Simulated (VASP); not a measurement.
# LuSb in VASP: relaxation of the atoms with PBE+D3(BJ)

Aim: the relaxation of the atoms of LuSb with PBE+D3(BJ).

Program: VASP 6.6.1. These are calculated values, not measurements. Logs are shortened: lines on timing, memory, paths and dates and some standing lists are left out, and cuts for length are marked.

## (1) The cell of the first run

The cell holds a slab with vacuum, 2 atoms: a = 4.859 Å, b = 4.859 Å, c = 28.000 Å, α = 90.00°, β = 90.00°, γ = 120.00°.

## (2) Relaxation of the atoms, PBE+D3(BJ) (biaxial strain -0.020)

Input file INCAR:

```
PREC     = Accurate       # precision mode
ENCUT    = 520            # plane-wave cutoff, eV
EDIFF    = 1E-7           # SCF threshold, eV
ISMEAR   = 0              # smearing method
SIGMA    = 0.02           # smearing width, eV
LREAL    = F              # projectors in reciprocal space
LASPH    = T              # aspherical terms in the spheres
NELM     = 120            # most SCF steps
ALGO     = Normal         # electronic algorithm
ISIF     = 2              # what is computed and relaxed
LWAVE    = F              # write WAVECAR
LCHARG   = F              # write CHGCAR
LDIPOL   = T            
IDIPOL   = 3            
DIPOL    = 0.5 0.5 0.500
GGA      = PE             # functional
IVDW     = 12             # dispersion correction
IBRION   = 2              # ionic algorithm
NSW      = 60             # ionic steps
EDIFFG   = -0.01          # ionic threshold
GGA_COMPAT= F            
NELMIN   = 4            
NELMDL   = -8
```

Input file KPOINTS:

```
Automatic mesh
0
Gamma
  6 6 1
```

Input file POSCAR:

```
LuSb
1.0
    4.8588098208      0.0000000000      0.0000000000
   -2.4294049104      4.2078527370      0.0000000000
    0.0000000000      0.0000000000     28.0000000000
Lu Sb
1 1
Direct
    0.3333333333      0.6666666667      0.5001015036
    0.6666666667      0.3333333333      0.4998984964
```

Potentials or basis: VASP PAW PBE potentials, release 64 (Lu, Sb).

Launch:

```
> cat potpaw_PBE.64/Lu/POTCAR potpaw_PBE.64/Sb/POTCAR > POTCAR
> mpirun -np 1 vasp_std > vasp.out
```

OUTCAR:

```text
PREC = Accurate
   ENCUT = 520
   EDIFF = 1E-7
   ISMEAR = 0
   LREAL = F
   LASPH = T
   NELM = 120
   ISIF = 2
   GGA = PE
   IVDW = 12
   IBRION = 2
   NSW = 60
   EDIFFG = -0.01
   NELMIN = 4
   NELMDL = -8
 IVDW          = 12

 ion  position               nearest neighbor table
   1  0.333  0.667  0.500-   2 2.81   2 2.81   2 2.81
   2  0.667  0.333  0.500-   1 2.81   1 2.81   1 2.81

  LATTYP: Found a hexagonal cell.
 ALAT       =     4.8588098208
 C/A-ratio  =     5.7627281233

  Lattice vectors:

 A1 = (   4.8588098208,   0.0000000000,   0.0000000000)
 A2 = (  -2.4294049104,   4.2078527370,   0.0000000000)
 A3 = (   0.0000000000,   0.0000000000,  28.0000000000)

Analysis of symmetry for initial positions (statically):
=====================================================================
 Subroutine PRICEL returns:
 Original cell was already a primitive cell.

 Routine SETGRP: Setting up the symmetry group for a
 hexagonal supercell.

 Subroutine GETGRP returns: Found  6 space group operations
 (whereof  6 operations were pure point group operations)
 out of a pool of 24 trial point group operations.

The static configuration has the point symmetry C_3v.

Analysis of symmetry for dynamics (positions and initial velocities):
=====================================================================
 Subroutine PRICEL returns:
 Original cell was already a primitive cell.

 Routine SETGRP: Setting up the symmetry group for a
 hexagonal supercell.

 Subroutine GETGRP returns: Found  6 space group operations
 (whereof  6 operations were pure point group operations)
 out of a pool of 24 trial point group operations.

The dynamic configuration has the point symmetry C_3v.

 Subroutine INISYM returns: Found  6 space group operations
 (whereof  6 operations are pure point group operations),
 and found     1 'primitive' translations

----------------------------------------------------------------------------------------

                                     Primitive cell

  volume of cell :     572.4644

  direct lattice vectors                    reciprocal lattice vectors
     4.858809821  0.000000000  0.000000000     0.205811719  0.118825451  0.000000000
    -2.429404910  4.207852737  0.000000000     0.000000000  0.237650902  0.000000000
     0.000000000  0.000000000 28.000000000     0.000000000  0.000000000  0.035714286

  length of vectors
     4.858809821  4.858809821 28.000000000     0.237650902  0.237650902  0.035714286

  position of ions in fractional coordinates (direct lattice)
     0.333333333  0.666666667  0.500101504
     0.666666667  0.333333333  0.499898496

  ion indices of the primitive-cell ions
   primitive index   ion index
                 1           1
                 2           2

----------------------------------------------------------------------------------------

 KPOINTS: Automatic mesh

Automatic generation of k-mesh.
 Grid dimensions read from file:
 generate k-points for:    6    6    1

 Generating k-lattice:

  Cartesian coordinates                     Fractional coordinates (reciprocal lattice)
     0.034301953  0.019804242  0.000000000     0.166666667  0.000000000  0.000000000
     0.000000000  0.039608484  0.000000000     0.000000000  0.166666667  0.000000000
     0.000000000  0.000000000  0.035714286     0.000000000  0.000000000  1.000000000

  Length of vectors
     0.039608484  0.039608484  0.035714286

  Shift w.r.t. Gamma in fractional coordinates (k-lattice)
     0.000000000  0.000000000  0.000000000

 Subroutine IBZKPT returns following result:
 ===========================================

 Found      7 irreducible k-points:

 Following reciprocal coordinates:
            Coordinates               Weight
  0.000000  0.000000  0.000000      1.000000
  0.166667  0.000000  0.000000      6.000000
  0.333333  0.000000  0.000000      6.000000
  0.500000  0.000000  0.000000      3.000000
  0.166667  0.166667  0.000000      6.000000
  0.333333  0.166667  0.000000     12.000000
  0.333333  0.333333  0.000000      2.000000
   k-points           NKPTS =      7   k-points in BZ     NKDIM =      7   number of bands    NBANDS=     19
   number of dos      NEDOS =    301   number of ions     NIONS =      2
   total plane-waves  NPLWV = 272160
   dimension x,y,z NGX =    36 NGY =   36 NGZ =  210
   dimension x,y,z NGXF=    72 NGYF=   72 NGZF=  420
   ions per type =               1   1
   NGX,Y,Z   is equivalent  to a cutoff of  12.32, 12.32, 12.47 a.u.
   NGXF,Y,Z  is equivalent  to a cutoff of  24.64, 24.64, 24.94 a.u.
 SYSTEM =  unknown system
   PREC   = accura    normal or accurate (medium, high low for compatibility)
   ISTART =      0    job   : 0-new  1-cont  2-samecut
   ICHARG =      2    charge: 1-file 2-atom 10-const
   ISPIN  =      1    spin polarized calculation?
   LNONCOLLINEAR =      F non collinear calculations
   LSORBIT =      F    spin-orbit coupling
   LASPH  =      T    aspherical Exc in radial PAW
   ENCUT  =  520.0 eV  38.22 Ry    6.18 a.u.   9.03  9.03 52.06*2*pi/ulx,y,z
   NELM   =    120;   NELMIN=  4; NELMDL= -8     # of ELM steps
   EDIFF  = 0.1E-06   stopping-criterion for ELM
   LREAL  =      F    real-space projection
   EDIFFG = -.1E-01   stopping-criterion for IOM
   NSW    =     60    number of steps for IOM
   IBRION =      2    ionic relax: 0-MD 1-quasi-New 2-CG
   NFREE  =      1    steps in history (QN), initial steepest desc. (CG)
   ISIF   =      2    stress and relaxation
   ISYM   =      2    0-nonsym 1-usesym 2-fastsym
   POTIM  = 0.5000    time-step for ionic-motion
   TEBEG  =    0.0;   TEEND  =   0.0 temperature during run
   PSTRESS=    0.0 pullay stress
   NELECT =      30.0000    total number of electrons
   NUPDOWN=      -1.0000    fix difference up-down
   EMIN   =  10.00;   EMAX   =-10.00  energy-range for DOS
   EFERMI =   0.00;   METHOD = LEGACY
   ISMEAR =     0;   SIGMA  =   0.02  broadening in eV -4-tet -1-fermi 0-gaus
   EFERMI_NEDOS =   21; number of points for ismear=-14 and -15
   IALGO  =     38    algorithm
   IMIX   =      4    mixing-type and parameters
     AMIX     =   0.40;   BMIX     =  1.00
     AMIX_MAG =   1.60;   BMIX_MAG =  1.00
  volume/ion in A,a.u.               =     286.23      1931.59
  Fermi-wavevector in a.u.,A,eV,Ry     =   0.612631  1.157705  5.106497  0.375317
  Thomas-Fermi vector in A             =   1.668989
   LORBIT       =      0    0 simple, 1 ext, 2 COOP (PROOUT), +10 PAW based schemes
   GGA     = PE    functional components
   LHFCALC =     F    Hartree Fock is set to
   AEXX    =    0.0000 exact exchange contribution
   IVDW    =    12    specifies the selected vdW correction
   LEPSILON=     F    determine dielectric tensor
   LRPA    =     F    only Hartree local field effects (RPA)
 conjugate gradient relaxation of ions
 non-spin polarized calculation
 Gauss-broadening in eV      SIGMA  =   0.02
  energy-cutoff  :      520.00
  volume of cell :      572.46
 maximum number of plane-waves:     15477
   NGX = 19   NGY = 19   NGZ =105

 number of electron      29.9999997 magnetization

 dipolmoment           0.000000      0.000000     -0.001965 electrons x Angstroem

 Free energy of the ion-electron system (eV)
  ---------------------------------------------------
  ext. energy  EPLUGINS =         0.00000000
  ---------------------------------------------------
  free energy    TOTEN  =        -8.33775030 eV

  energy without entropy =       -8.33775030  energy(sigma->0) =       -8.33775030

 E-fermi :  -3.6295     XC(G=0):  -1.5835

 val. band max:       -3.8598660937   @ k =   0.5000   0.0000   0.0000
 cond. band min:      -2.2047101826   @ k =   0.0000   0.0000   0.0000
 fundamental gap:      1.6551559110
 Fermi energy:        -3.6294546937

 k-point     1 :       0.0000    0.0000    0.0000
  band No.  band energies     occupation
      1     -60.2404      2.00000
      2     -31.1540      2.00000
      3     -30.7823      2.00000
      4     -30.7823      2.00000
      5     -11.8925      2.00000
      6      -8.9499      2.00000
      7      -8.9238      2.00000
      8      -8.9238      2.00000
      9      -8.8596      2.00000
     10      -8.8596      2.00000
     11      -8.7693      2.00000
     12      -8.7476      2.00000
     13      -4.7322      2.00000
     14      -4.7322      2.00000
     15      -4.1328      2.00000
     16      -2.2047      0.00000
     17      -0.9059      0.00000
     18      -0.9059      0.00000
     19       0.2478      0.00000

 k-point     2 :       0.1667    0.0000    0.0000
  band No.  band energies     occupation
      1     -60.2403      2.00000
      2     -31.1536      2.00000
      3     -30.7872      2.00000
      4     -30.7838      2.00000
      5     -11.7423      2.00000
      6      -8.9484      2.00000
      7      -8.9246      2.00000
      8      -8.9226      2.00000
      9      -8.8604      2.00000
     10      -8.8592      2.00000
     11      -8.7717      2.00000
     12      -8.7508      2.00000
     13      -5.1274      2.00000
     14      -4.5555      2.00000
     15      -4.1332      2.00000
     16      -1.9939      0.00000
     17      -0.9752      0.00000
     18      -0.8170      0.00000
     19       0.3979      0.00000

 k-point     3 :       0.3333    0.0000    0.0000
  band No.  band energies     occupation
      1     -60.2402      2.00000
      2     -31.1530      2.00000
      3     -30.7971      2.00000
      4     -30.7866      2.00000
      5     -11.4084      2.00000
      6      -8.9453      2.00000
      7      -8.9262      2.00000
      8      -8.9182      2.00000
      9      -8.8622      2.00000
     10      -8.8583      2.00000
     11      -8.7762      2.00000
     12      -8.7651      2.00000
     13      -5.7297      2.00000
     14      -4.1308      2.00000
     15      -4.1241      2.00000
     16      -1.7513      0.00000
     17      -1.1045      0.00000
     18      -0.9535      0.00000
     19      -0.6737      0.00000

 k-point     4 :       0.5000    0.0000    0.0000
  band No.  band energies     occupation
      1     -60.2401      2.00000
      2     -31.1527      2.00000
      3     -30.8020      2.00000
      4     -30.7881      2.00000
      5     -11.2197      2.00000
      6      -8.9437      2.00000
      7      -8.9269      2.00000
      8      -8.9137      2.00000
      9      -8.8631      2.00000
     10      -8.8579      2.00000
     11      -8.7797      2.00000
     12      -8.7783      2.00000
     13      -5.9848      2.00000
     14      -4.1144      2.00000
     15      -3.8599      2.00000
     16      -1.9276      0.00000
     17      -1.2131      0.00000
     18      -1.1652      0.00000
     19      -0.6383      0.00000

 k-point     5 :       0.1667    0.1667    0.0000
  band No.  band energies     occupation
      1     -60.2402      2.00000
      2     -31.1532      2.00000
      3     -30.7940      2.00000
      4     -30.7866      2.00000
      5     -11.4971      2.00000
      6      -8.9461      2.00000
      7      -8.9263      2.00000
      8      -8.9190      2.00000
      9      -8.8616      2.00000
     10      -8.8587      2.00000
     11      -8.7756      2.00000
     12      -8.7598      2.00000
     13      -5.5462      2.00000
     14      -4.3277      2.00000
     15      -4.1231      2.00000
     16      -1.7657      0.00000
     17      -1.2074      0.00000
     18      -0.7389      0.00000
     19      -0.5444      0.00000

 k-point     6 :       0.3333    0.1667    0.0000
  band No.  band energies     occupation
      1     -60.2401      2.00000
      2     -31.1527      2.00000
      3     -30.8002      2.00000
      4     -30.7898      2.00000
      5     -11.2218      2.00000
      6      -8.9437      2.00000
      7      -8.9282      2.00000
      8      -8.9116      2.00000
      9      -8.8627      2.00000
     10      -8.8584      2.00000
     11      -8.7866      2.00000
     12      -8.7725      2.00000
     13      -5.8478      2.00000
     14      -4.1893      2.00000
     15      -4.0955      2.00000
     16      -1.7692      0.00000
     17      -1.4838      0.00000
     18      -1.3245      0.00000
     19      -0.1813      0.00000

 k-point     7 :       0.3333    0.3333    0.0000
  band No.  band energies     occupation
      1     -60.2401      2.00000
      2     -31.1526      2.00000
      3     -30.8003      2.00000
      4     -30.7929      2.00000
      5     -11.1235      2.00000
      6      -8.9429      2.00000
      7      -8.9297      2.00000
      8      -8.9054      2.00000
      9      -8.8627      2.00000
     10      -8.8587      2.00000
     11      -8.7997      2.00000
     12      -8.7732      2.00000
     13      -5.7725      2.00000
     14      -4.4976      2.00000
     15      -4.0638      2.00000
     16      -1.7298      0.00000
     17      -1.7161      0.00000
     18      -1.4031      0.00000
     19       0.0762      0.00000

------------------------ aborting loop because EDIFF is reached ----------------------------------------

 vacuum level on the upper side and lower side of the slab       (xc-potential included)        -0.014         0.003

 Edisp (eV)   -0.26721

 E8    (eV) :    -0.1396

  FORCE on cell =-STRESS in cart. coord.  units (eV):
  Direction    XX          YY          ZZ          XY          YZ          ZX
  --------------------------------------------------------------------------------------
  -------------------------------------------------------------------------------------
  Total       1.87646     1.87646    -0.00863     0.00000    -0.00000    -0.00000
  in kB       5.25172     5.25172    -0.02416     0.00000    -0.00000    -0.00000
  external pressure =        3.49 kB  Pullay stress =        0.00 kB

 VOLUME and BASIS-vectors are now :
 -----------------------------------------------------------------------------
  energy-cutoff  :      520.00
  volume of cell :      572.46
      direct lattice vectors                 reciprocal lattice vectors
     4.858809821  0.000000000  0.000000000     0.205811719  0.118825451  0.000000000
    -2.429404910  4.207852737  0.000000000     0.000000000  0.237650902  0.000000000
     0.000000000  0.000000000 28.000000000     0.000000000  0.000000000  0.035714286

 POSITION                                       TOTAL-FORCE (eV/Angst)
 -----------------------------------------------------------------------------------
     -0.00000      2.80524     14.00284         0.000000     -0.000000      0.002119
      2.42940      1.40262     13.99716        -0.000000      0.000000     -0.002119
 -----------------------------------------------------------------------------------
    total drift:                                0.000001     -0.000000     -0.000336

  FREE ENERGIE OF THE ION-ELECTRON SYSTEM (eV)
  ---------------------------------------------------
  free  energy   TOTEN  =        -8.6049555583 eV

  energy  without entropy=       -8.6049555583  energy(sigma->0) =       -8.60495556

 reached required accuracy - stopping structural energy minimisation

 vacuum level on the upper side and lower side of the slab         0.884         0.902
```

Run time: 3.1 min. Hardware: 1 thread of Intel Xeon Platinum 8375C at 2.90GHz (Ice Lake), shared host; peak memory 0.61 GiB.

What came out:

| Quantity | Value |
| --- | --- |
| Free energy | -8.6050 eV |
| Band gap on the k mesh | 1.66 eV (least direct gap 1.93 eV) |
| Dispersion energy per atom | -0.134 eV |

Forces in eV/Å, atoms in the order of the input:
```
Lu   0.000  0.000  0.002
Sb   0.000  0.000 -0.002
```

Final structure:
```
Lu Sb
1.0
     4.85881    0.00000    0.00000
    -2.42940    4.20785    0.00000
     0.00000    0.00000   28.00000
Lu Sb
1 1
Direct
  0.33333 0.66667 0.50010
  0.66667 0.33333 0.49990
```

Levels at points of the mesh, in eV from the valence-band top:
| k point | band 11 | band 12 | band 13 | band 14 | band 15 | band 16 | band 17 | band 18 | band 19 |
| --- | --- | --- | --- | --- | --- | --- | --- | --- | --- |
| (0.00, 0.00, 0.00) | -4.91 | -4.89 | -0.87 | -0.87 | -0.27 | 1.66 | 2.95 | 2.95 | 4.11 |
| (0.50, 0.00, 0.00) | -4.92 | -4.92 | -2.12 | -0.25 | 0.00 | 1.93 | 2.65 | 2.69 | 3.22 |

Caveat: the cell differs from its parent crystal (biaxial strain -0.020); the relaxation stopped at its first step, so nothing moved; spin-orbit coupling is left out, which moves the levels of the heavy elements.
